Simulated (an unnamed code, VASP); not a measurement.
InAs3: VASP beside the unnamed code

File INCAR:

```
SYSTEM = InAs3
PREC = Accurate ; ENCUT = 500
EDIFF = 1E-7 ; ISMEAR = 0
SIGMA = 0.1 ; LREAL = .FALSE.
LASPH = .TRUE. ; NELM = 120
ALGO = Normal ; ISIF = 3
LWAVE = .FALSE. ; LCHARG = .FALSE.
GGA = PE ; IBRION = 2
NSW = 100 ; EDIFFG = -0.01
GGA_COMPAT = .FALSE. ; NELMIN = 4
```

KPOINTS

```
regular mesh
0
G
  12 12 12
  0 0 0
```

The input POSCAR:

```
InAs3
1.0
    0.0000000000      3.4491891562      3.4491891562
    3.4491891562      0.0000000000      3.4491891562
    3.4491891562      3.4491891562      0.0000000000
In As
1 3
Direct
    0.0000000000      0.0000000000      0.0000000000
    0.5000000000      0.5000000000      0.5000000000
    0.2500000000      0.2500000000      0.2500000000
    0.7500000000      0.7500000000      0.7500000000
```

Input for the unnamed code:

```yaml
crystal:
  lattice:
    - [0.0, 3.4491891562, 3.4491891562]
    - [3.4491891562, 0.0, 3.4491891562]
    - [3.4491891562, 3.4491891562, 0.0]
  atoms:
    - { symbol: In, position: [0.0, 0.0, 0.0] }
    - { symbol: As, position: [0.5, 0.5, 0.5] }
    - { symbol: As, position: [0.25, 0.25, 0.25] }
    - { symbol: As, position: [0.75, 0.75, 0.75] }
basis:
  ecutwfc: 420
kpoints:
  mp_grid: { grid: [12, 12, 12] }
hamiltonian:
  xc: pbe
scf:
  occupations: { method: gaussian, width: 0.1 }
output:
  forces: true
  stress: true
  eigenvalues: true
relax:
  adjacent_minimum: "off"
  f_tol: 0.01
  max_steps: 80
  cell: { stress_tol: 0.05 }
```

Alike in both runs: task relaxation of cell and atoms; functional PBE; k mesh 12 × 12 × 12; occupations gaussian, width 0.1 eV; no spin polarisation.

|  | VASP | unnamed code |
| --- | --- | --- |
| version | VASP 6.6.1 | unnamed code |
| potentials or method | VASP PAW PBE potentials, release 64 (In_d, As), cutoff 500 eV | scalar-relativistic, plane waves, PAW |
| valence electrons in the cell | 28 | 58 |

The unnamed code gave:

| Item | Value |
| --- | --- |
| gap on the k mesh at the Fermi level, each at its own relaxed structure (eV) | none |
| relaxed volume (Å³/atom) | 20.83 |
| relaxed cell length with the largest relative difference (Å) | 4.902 |

Task: What did VASP give for the same quantities?

Result: gap on the k mesh at the Fermi level, each at its own relaxed structure (eV): none; relaxed volume (Å³/atom): 20.83; relaxed cell length with the largest relative difference (Å): 4.903.

A gap of «none» marks a metal or a gap that the smearing closes. VASP's potentials hold 28 valence electrons a cell and the unnamed code's 58, so a difference there can come from the potentials and not from the codes.

Noted on VASP's run: too few bands were computed for a metal, which touches its energy and stress.

How long it took:

- unnamed code: 53 s of wall time on 1 thread of an Intel Xeon Platinum 8259CL (Skylake/Cascade Lake), started by `dft run input.yaml --threads 1 --pin off --max-ram 2560MiB --backend cpu --events-out ev --progress --plain --runs-dir out`.

Each time is that of a single run on a host shared with other jobs, which can slow it. The unnamed code's time covers its whole relaxation, of 4 steps. The unnamed code was a development build.
